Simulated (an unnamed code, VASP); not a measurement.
## One calculation of Ni3Pt, two programs

The input INCAR:

```
SYSTEM = Ni3Pt
  ALGO = Normal
  EDIFF = 1E-7
  ENCUT = 520
  ISIF = 2
  ISMEAR = -1
  ISPIN = 2
  LASPH = .TRUE.
  LCHARG = .TRUE.
  LELF = .TRUE.
  LMAXMIX = 4
  LORBIT = 11
  LREAL = .FALSE.
  LVHAR = .TRUE.
  LWAVE = .FALSE.
  MAGMOM = 0.7 0.7 0.7 -0.3
  NBANDS = 32
  NELM = 150
  PREC = Accurate
  SIGMA = 0.05
```

KPOINTS

```
k-points
0
G
  9 9 9
  0 0 0
```

File POSCAR:

```
Ni3Pt
1.0
    3.6245667900      0.0000000000      0.0000000000
    0.0000000000      3.6245667900      0.0000000000
    0.0000000000      0.0000000000      3.6245667900
Ni Pt
3 1
Direct
    0.5000000000      0.0000000000      0.5000000000
    0.0000000000      0.5000000000      0.5000000000
    0.5000000000      0.5000000000      0.0000000000
    0.0000000000      0.0000000000      0.0000000000
```

Input for the unnamed code:

```yaml
crystal:
  lattice:
    - [3.62456679, 0.0, 0.0]
    - [0.0, 3.62456679, 0.0]
    - [0.0, 0.0, 3.62456679]
  atoms:
    - { symbol: Ni, position: [0.5, 0.0, 0.5], spin: 0.7 }
    - { symbol: Ni, position: [0.0, 0.5, 0.5], spin: 0.7 }
    - { symbol: Ni, position: [0.5, 0.5, 0.0], spin: 0.7 }
    - { symbol: Pt, position: [0.0, 0.0, 0.0], spin: -0.3 }
magnetization:
  spin_polarized: true
kpoints:
  mp_grid: { grid: [9, 9, 9] }
scf:
  occupations: { method: fermi_dirac, width: 0.05 }
  lower_state_search: "off"
hamiltonian:
  xc: lda
  pseudopotentials: { kind: paw }
output:
  forces: true
  stress: true
  eigenvalues: true
  populations: true
  write_density: true
  write_potential: true
  elf: true
  volumetric_format: npy
```

Alike in both runs: task single point; functional LDA; k mesh 9 × 9 × 9; occupations fermi-dirac, width 0.05 eV; collinear spin.

|  | VASP | unnamed code |
| --- | --- | --- |
| version | VASP 6.6.1 | unnamed code |
| potentials or method | VASP PAW LDA potentials, release 64 (Ni, Pt) | PAW with the unnamed code's default frozen-core files, scalar-relativistic |
| plane-wave cutoff (eV) | 520 | 420 |
| valence electrons in the cell | 40 | 72 |

|  | VASP | unnamed code | unnamed code less VASP |
| --- | --- | --- | --- |
| pressure (GPa) | -11.5 | -11.7 | -0.18 |
| net moment per atom (μB) | 0.54 | 0.57 | +0.022 |
| size of the moment on the site where the two differ most (μB) | 0.62 | 0.67 | +0.045 |

LDA's correlation is that of Perdew and Zunger in VASP and of Perdew and Wang (1992) in the unnamed code. Site moments also hang on the region over which each program counts them. VASP's potentials hold 40 valence electrons a cell and the unnamed code's 72, so a difference there can come from the potentials and not from the codes. The unnamed code's warnings: seeded moment not kept.

Neither program's run includes spin-orbit coupling.

Cost of the runs:

|  | unnamed code | VASP |
| --- | --- | --- |
| wall time | 5.7 s | not given |
| run on | 2 threads | 1 core |
| processor | Intel Xeon Platinum 8581C (Emerald Rapids) | Intel Xeon Platinum 8488C (Sapphire Rapids) |
| launch command | `dft run input.yaml --threads 2 --pin off --max-ram 6144MiB --backend cpu --events-out ev --progress --plain --runs-dir out` | `mpirun -np 1 vasp_std > vasp.out` |

Each time is that of a single run on a host shared with other jobs, which can slow it. A run may also have computed things that aren't shown. The unnamed code was a development build. These times show the scale of the cost.
